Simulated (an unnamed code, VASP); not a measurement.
**P: VASP beside the unnamed code**

```
P
1.0
     4.70623   -4.18311    0.00417
     4.70623    4.18311    0.00417
    -0.01865    0.00000    5.83495
P
8
Direct
  0.84455 0.84455 0.24978
  0.15545 0.15545 0.75022
  0.71471 0.71471 0.57254
  0.28529 0.28529 0.42746
  0.52011 0.77540 0.25076
  0.22460 0.47989 0.74924
  0.47989 0.22460 0.74924
  0.77540 0.52011 0.25076
```

Change from the starting cell: strain -0.025 along x and y, +0.050 along z, atoms carried along.

Alike in both runs: task single point; functional r2SCAN; k mesh 4 × 4 × 4; occupations gaussian, width 0.05 eV; no spin polarisation.

|  | VASP | unnamed code |
| --- | --- | --- |
| version | VASP 6.6.1 | unnamed code |
| potentials or method | VASP PAW PBE potentials, release 64 (P) | scalar-relativistic, plane waves, PAW |
| plane-wave cutoff (eV) | 520 | 500 |
| valence electrons in the cell | 40 | 40 |

VASP gave:

* gap on the k mesh at the Fermi level (eV): 3.23
* least direct gap on the mesh (eV): 3.46
* pressure (GPa): -0.2
* traceless stress, the component that is largest in VASP (GPa): -4.84
* rms of the force components (eV/Å): 0.721

Q: Which values does the unnamed code return?

A: gap on the k mesh at the Fermi level (eV): 3.23; least direct gap on the mesh (eV): 3.47; pressure (GPa): 0.4; traceless stress, the component that is largest in VASP (GPa): -4.96; rms of the force components (eV/Å): 0.752.

VASP's potentials were made for PBE, not for r2SCAN. Atom by atom the forces differ by 0.142 eV/Å (rms over components).

Run times:

- unnamed code: 9.1 s of wall time on 2 threads of an AMD EPYC 7R32 (Zen 2), started by `dft run input.yaml --threads 2 --pin off --max-ram 5120MiB --backend cpu --events-out ev --progress --plain --runs-dir out`.

Each run was timed once on a host shared with other jobs, which can slow it. A run may also have computed things that aren't shown. The unnamed code was a development build.
